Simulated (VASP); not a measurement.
Wanted: the native input for a VASP 6.6.1 run.

| Quantity | Value |
| --- | --- |
| Task | single point |
| Functional | r2SCAN |
| Potentials or basis | VASP PAW PBE potentials, release 64 (Ta_pv, Si) |
| Cutoff | 520 eV |
| k mesh | 12 × 12 × 6 |
| Occupations | gaussian, width 0.15 eV |
| Spin | no spin polarisation |
| Dipole correction | no |
| Further INCAR settings | ALGO = Normal; EDIFF = 1e-06; NBANDS = 38 |

TaSi2:

```
Ta Si
1.0
     4.63657    0.00000    0.00000
    -2.31828    4.13957    0.00000
     0.00000    0.00000    6.55476
Ta Si
3 6
Direct
  0.50000 0.00000 0.00000
  0.50000 0.50000 0.66667
  0.00000 0.50000 0.33333
  0.15827 0.31655 0.00000
  0.84173 0.15827 0.66667
  0.68345 0.84173 0.33333
  0.84173 0.68345 0.00000
  0.15827 0.84173 0.66667
  0.31655 0.15827 0.33333
```

This cell differs from its parent crystal: strain -0.0300 x Voigt [1, 0, 0, 0, 0, 0].

These files were run (other wordings do the same):

POSCAR

```
TaSi2
1.0
    4.6365685131      0.0000000000      0.0000000000
   -2.3182842565      4.1395733183      0.0000000000
    0.0000000000      0.0000000000      6.5547553971
Ta Si
3 6
Direct
    0.5000000000      0.0000000000      0.0000000000
    0.5000000000      0.5000000000      0.6666666667
    0.0000000000      0.5000000000      0.3333333333
    0.1582725697      0.3165451394      0.0000000000
    0.8417274303      0.1582725697      0.6666666667
    0.6834548606      0.8417274303      0.3333333333
    0.8417274303      0.6834548606      0.0000000000
    0.1582725697      0.8417274303      0.6666666667
    0.3165451394      0.1582725697      0.3333333333
```

INCAR.step1

```
  PREC = Accurate
  ENCUT = 520
  ISMEAR = 0
  SIGMA = 0.15
  LREAL = False
  LASPH = True
  NELM = 60
  NBANDS = 38
  GGA = PE
  ALGO = Normal
  EDIFF = 1E-4
  LWAVE = True
  LCHARG = False
  KPAR = 4
```

INCAR.step2

```
  PREC = Accurate
  ENCUT = 520
  EDIFF = 1E-6
  ISMEAR = 0
  SIGMA = 0.15
  LREAL = False
  LASPH = True
  NELM = 60
  ALGO = Normal
  ISIF = 2
  LWAVE = False
  LCHARG = False
  METAGGA = R2SCAN
  LMIXTAU = True
  NBANDS = 38
  ISTART = 1
  KPAR = 4
```

KPOINTS

```
regular mesh
0
Gamma
  12 12 6
```

Potentials or basis: VASP PAW PBE potentials, release 64 (Ta_pv, Si).

The run is started by

```sh
$ cat potpaw_PBE.64/Ta_pv/POTCAR potpaw_PBE.64/Si/POTCAR > POTCAR
$ cp INCAR.step1 INCAR
$ mpirun -np 4 vasp_std > vasp.out
$ cp INCAR.step2 INCAR
$ mpirun -np 4 vasp_std > vasp.out
```

It gave:

| Quantity | Value |
| --- | --- |
| Pressure | 6.5 GPa |
| Largest force | 0.140 eV/Å |
| Band gap on the k mesh | zero (an odd number of electrons rules out a gap without spin polarisation) |

Caveat: the cell differs from its parent crystal (strain -0.0300 x Voigt [1, 0, 0, 0, 0, 0]); the stress differs along the axes, from 3 to 13 GPa; the PAW data sets were made with another functional, which shifts forces and pressure a little; spin-orbit coupling is left out, which moves the levels of the heavy elements; an odd number of electrons without spin polarisation forces a metal; a magnetic or distorted state may lie lower.

It took 19 min on 4 MPI ranks on Oxide Virtual Turin-like Processor, with other jobs on the host, peak memory 0.69 GiB a rank.
